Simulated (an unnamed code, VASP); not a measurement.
# Ni3Ge: VASP beside the unnamed code

INCAR

```
SYSTEM = Ni3Ge
PREC = Accurate ; ENCUT = 520
EDIFF = 1E-6 ; ISMEAR = 0
SIGMA = 0.15 ; LREAL = .False.
LASPH = .True. ; NELM = 80
ALGO = Fast ; ISIF = 2
LWAVE = .False. ; LCHARG = .True.
GGA = PS ; LELF = .True.
LVHAR = .True. ; NBANDS = 30
```

The input KPOINTS:

```
Automatic mesh
0
Gamma
  14 14 14
  0 0 0
```

File POSCAR:

```
Ni3Ge
1.0
    3.6306617028      0.0000000000      0.0000000000
    0.0000000000      3.6306617028      0.0000000000
    0.0000000000      0.0000000000      3.4191668464
Ni Ge
3 1
Direct
    0.5000000000      0.0000000000      0.5000000000
    0.0000000000      0.5000000000      0.5000000000
    0.5000000000      0.5000000000      0.0000000000
    0.0000000000      0.0000000000      0.0000000000
```

Input for the unnamed code:

```yaml
crystal:
  lattice:
    - [3.6306617028, 0.0, 0.0]
    - [0.0, 3.6306617028, 0.0]
    - [0.0, 0.0, 3.4191668464]
  atoms:
    - { symbol: Ni, position: [0.5, 0.0, 0.5] }
    - { symbol: Ni, position: [0.0, 0.5, 0.5] }
    - { symbol: Ni, position: [0.5, 0.5, 0.0] }
    - { symbol: Ge, position: [0.0, 0.0, 0.0] }
basis:
  ecutwfc: 420
kpoints:
  mp_grid: { grid: [14, 14, 14] }
hamiltonian:
  xc: pbesol
scf:
  occupations: { method: gaussian, width: 0.15 }
output:
  forces: true
  stress: true
  eigenvalues: true
```

Change from the starting cell: strain +0.030 along x and y, -0.030 along z, atoms carried along.

Alike in both runs: task single point; functional PBEsol; k mesh 14 × 14 × 14; occupations gaussian, width 0.15 eV; no spin polarisation.

|  | VASP | unnamed code |
| --- | --- | --- |
| version | VASP 6.6.1 | unnamed code |
| potentials or method | VASP PAW PBE potentials, release 64 (Ni, Ge_d) | scalar-relativistic, plane waves, PAW |
| plane-wave cutoff (eV) | 520 | 420 |
| valence electrons in the cell | 44 | 68 |

```csv
,VASP,unnamed code,unnamed code less VASP
gap on the k mesh at the Fermi level (eV),none,none,-
pressure (GPa),-5.3,-5.6,-0.24
"traceless stress, the component that is largest in VASP (GPa)",4.72,4.80,+0.082
```

VASP's potentials were made for PBE, not for PBEsol. A gap of «none» marks a metal or a gap that the smearing closes. With one functional, cell and mesh, what is left measures potentials, basis and numerics. VASP's potentials hold 44 valence electrons a cell and the unnamed code's 68, so a difference there can come from the potentials and not from the codes.

Cost of the runs:

- unnamed code: 5.4 s of wall time on 2 threads of an AMD EPYC 9R45 (Zen 5), started by `dft run input.yaml --threads 2 --pin off --max-ram 5120MiB --backend cpu --events-out ev --progress --plain --runs-dir out`.

Each time is that of a single run on a host shared with other jobs, which can slow it. A time includes anything else that the run computed. The unnamed code was a development build. These times show the scale of the cost.
